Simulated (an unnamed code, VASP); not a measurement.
# One calculation of AlPt, two programs

```xyz
8
Lattice="4.8123 0.0000 0.0000 0.0000 4.8123 0.0000 0.0000 0.0000 4.8123" Properties=species:S:1:pos:R:3 pbc="T T T"
Al    4.0639    4.0639    4.0639
Al    3.1545    0.7484    1.6578
Al    1.6578    3.1545    0.7484
Al    0.7484    1.6578    3.1545
Pt    0.7450    0.7450    0.7450
Pt    1.6612    4.0673    3.1511
Pt    3.1511    1.6612    4.0673
Pt    4.0673    3.1511    1.6612
```

Alike in both runs: functional r2SCAN; k mesh 8 × 8 × 8; occupations gaussian, width 0.05 eV; no spin polarisation.

The unnamed code relaxed the structure, and its values are those at the end. VASP's run is a single point on that final structure, the one shown.

|  | VASP | unnamed code |
| --- | --- | --- |
| version | VASP 6.6.1 | unnamed code |
| potentials or method | VASP PAW PBE potentials, release 64 (Al, Pt) | scalar-relativistic, plane waves, PAW |
| plane-wave cutoff (eV) | 520 | 500 |
| valence electrons in the cell | 52 | 84 |

VASP gave:

```
gap on the k mesh at the Fermi level (eV) : none
pressure (GPa)                            : 9.1
rms of the force components (eV/Å)        : 0.007
```

Question: What did the unnamed code give for the same quantities?

Answer: gap on the k mesh at the Fermi level (eV): none; pressure (GPa): 9.1; rms of the force components (eV/Å): 0.003.

VASP's potentials were made for PBE, not for r2SCAN. A gap of «none» marks a metal or a gap that the smearing closes. With one functional, cell and mesh, what is left measures potentials, basis and numerics. VASP's potentials hold 52 valence electrons a cell and the unnamed code's 84, so a difference there can come from the potentials and not from the codes. The unnamed code's warnings: stress scf threshold loose.

Neither program's run includes spin-orbit coupling.

How long it took:

- unnamed code: 24 s of wall time on 4 threads of an Intel Xeon Platinum 8375C (Ice Lake), started by `dft run input.yaml --threads 4 --pin off --max-ram 10240MiB --backend cpu --events-out ev --progress --plain --runs-dir out`.

Each time is that of a single run on a host shared with other jobs, which can slow it. The unnamed code's time covers its whole relaxation, of 2 steps. The unnamed code was a development build. These times show the scale of the cost.
